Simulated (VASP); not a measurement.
Runs of VASP 6.6.1 on Cu. The structure is that of space group Fm-3m (No. 225), or close to it. The cells are those of the table. 

```csv
task,cell,cutoff (eV),gap on the mesh (eV),pressure (GPa)
electric field gradients,"a = 2.530 Å, angles 60.0°, 1 atom",580,none,0.4
single point,"a = 2.551 Å, angles 60.0°, 1 atom",660,none,-3.6
single point,"a = 2.571 Å, angles 60.0°, 1 atom",660,none,(b)
single point,"a = 2.487 Å, angles 60.0°, 1 atom",660,none,9.8
single point,"a = 2.530 Å, angles 60.0°, 1 atom",660,none,0.2
electric field gradients,"a = 2.487 Å, angles 60.0°, 1 atom",580,none,10.0
single point,"a = 2.508 Å, angles 60.0°, 1 atom",660,none,(a)
```

Alike in all rows: level r2SCAN; potentials or basis VASP PAW PBE potentials, release 64 (Cu); no spin polarisation; k mesh 17 × 17 × 17; smearing fermi-dirac 0.05 eV.

Q: Fill in the values left out.

A: (a) 4.6; (b) -6.8.

Caveats: the PAW data sets were made with another functional, which shifts forces and pressure a little; the cell stands under pressure (at least some runs); the cell stands under tension (at least some runs).

A gap of «none» marks levels without a gap at the run's occupations.

Run times: 7 timed runs behind this took 1.7 to 3.3 min of wall time each (median 1.8 min), on one MPI rank of Intel Xeon (Emerald Rapids) or Intel Xeon 8481C. Launch command: `mpirun -np 1 vasp_std > vasp.out`. The hosts were shared with other jobs, which can slow a run.
